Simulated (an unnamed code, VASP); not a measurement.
Two plane-wave programs on LiGa

The input INCAR:

```
SYSTEM = LiGa
PREC = Accurate
ENCUT = 520
EDIFF = 1E-6
ISMEAR = 0
SIGMA = 0.1
LREAL = .FALSE.
LASPH = .TRUE.
NELM = 100
ALGO = Normal
ISIF = 2
LWAVE = .FALSE.
LCHARG = .FALSE.
NBANDS = 24
```

KPOINTS

```
regular mesh
0
G
  7 7 7
  0 0 0
```

POSCAR

```
LiGa
1.0
    0.0000000000      3.0845000000      3.0845000000
    3.0845000000      0.0000000000      3.0845000000
    3.0845000000      3.0845000000      0.0000000000
Li Ga
2 2
Direct
    0.4967579835      0.5032420165      0.5032420165
    0.7500000000      0.7500000000      0.7500000000
    0.0000000000      0.0000000000      0.0000000000
    0.2500000000      0.2500000000      0.2500000000
```

Input for the unnamed code:

```yaml
crystal:
  lattice:
    - [0.0, 3.0845, 3.0845]
    - [3.0845, 0.0, 3.0845]
    - [3.0845, 3.0845, 0.0]
  atoms:
    - { symbol: Li, position: [0.4967579834657157, 0.5032420165342844, 0.5032420165342844] }
    - { symbol: Li, position: [0.7500000000000001, 0.7500000000000001, 0.7500000000000001] }
    - { symbol: Ga, position: [0.0, 0.0, 0.0] }
    - { symbol: Ga, position: [0.25, 0.25, 0.25] }
basis:
  ecutwfc: 557.833418042754
kpoints:
  mp_grid:
    grid: [7, 7, 7]
hamiltonian:
  xc: lda
  pseudopotentials:
    kind: paw
scf:
  convergence:
    dr2_threshold: 1.0e-08
  occupations:
    method: gaussian
    width: 0.1
output:
  forces: true
```

Alike in both runs: task single point; functional LDA; k mesh 7 × 7 × 7; occupations gaussian, width 0.1 eV; no spin polarisation.

|  | VASP | unnamed code |
| --- | --- | --- |
| version | VASP 6.6.1 | unnamed code |
| potentials or method | VASP PAW LDA potentials, release 64 (Li_sv, Ga_d), cutoff 520 eV | plane waves, PAW |
| valence electrons in the cell | 32 | 32 |

|  | VASP | unnamed code | unnamed code less VASP |
| --- | --- | --- | --- |
| rms of the force components (eV/Å) | 0.015 | 0.015 | 0.0000 |

LDA's correlation is that of Perdew and Zunger in VASP and of Perdew and Wang (1992) in the unnamed code. Atom by atom the forces differ by 0.000 eV/Å (rms over components).

Noted on VASP's run: the cutoff is under 1.25 times that of the potentials, so the pressure is a little rough.
